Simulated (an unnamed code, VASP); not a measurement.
**Two plane-wave programs on TiN**

```
Ti N
1.0
     2.87590    0.00000    0.00000
     0.00000    2.87590    0.00000
     0.00000    0.00000   31.05083
Ti N
4 4
Direct
  0.00000 0.00000 0.59685
  0.50000 0.50000 0.66258
  0.00000 0.00000 0.73330
  0.50000 0.50000 0.79915
  0.50000 0.50000 0.59157
  0.00000 0.00000 0.66383
  0.50000 0.50000 0.73300
  0.00000 0.00000 0.80557
```

Alike in both runs: task single point; functional PBE; k mesh 12 × 12 × 1; occupations methfessel-paxton of order 1, width 0.1 eV; no spin polarisation.

```csv
,VASP,unnamed code
version,VASP 6.6.1,unnamed code
potentials or method,"VASP PAW PBE potentials, release 64 (Ti_sv, N), cutoff 520 eV","scalar-relativistic, plane waves, PAW"
valence electrons in the cell,68,68
```

|  | VASP | unnamed code | unnamed code less VASP |
| --- | --- | --- | --- |
| gap on the k mesh at the Fermi level (eV) | none | none | - |
| rms of the force components (eV/Å) | 0.125 | 0.126 | +0.0015 |

A gap of «none» marks a metal or a gap that the smearing closes. The unnamed code's warnings: xc potential rough in thin density.

How long it took:

- unnamed code: 10 s of wall time on 4 threads of an Intel Xeon Platinum 8375C (Ice Lake), started by `dft run input.yaml --threads 4 --pin off --max-ram 11264MiB --backend cpu --events-out ev --progress --plain --runs-dir out`.

Each run was timed once on a host shared with other jobs, which can slow it. A run may also have computed things that aren't shown. The unnamed code was a development build. These times show the scale of the cost.
